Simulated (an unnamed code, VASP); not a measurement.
## Two plane-wave programs on TiNi

```
Ti Ni
1.0
     2.73580   -0.00684   -0.00684
    -0.00684    2.73580   -0.00684
    -0.00895   -0.00895    3.58141
Ti Ni
1 1
Direct
  0.50000 0.50000 0.50000
  0.00000 0.00000 0.00000
```

Alike in both runs: task single point; functional PBEsol; k mesh 13 × 13 × 10; collinear spin.

```csv
,VASP,unnamed code
version,VASP 6.6.1,unnamed code
potentials or method,"VASP PAW PBE potentials, release 64 (Ti_sv, Ni), cutoff 520 eV","plane waves, PAW"
occupations,"fermi-dirac, width 0.1 eV",fermi-dirac
valence electrons in the cell,22,30
```

```csv
,VASP,unnamed code,unnamed code less VASP
net moment per atom (μB),0.00,0.00,0.000
```

VASP's potentials were made for PBE, not for PBEsol. VASP's potentials hold 22 valence electrons a cell and the unnamed code's 30, so a difference there can come from the potentials and not from the codes. The unnamed code's warnings: seeded moment not kept.
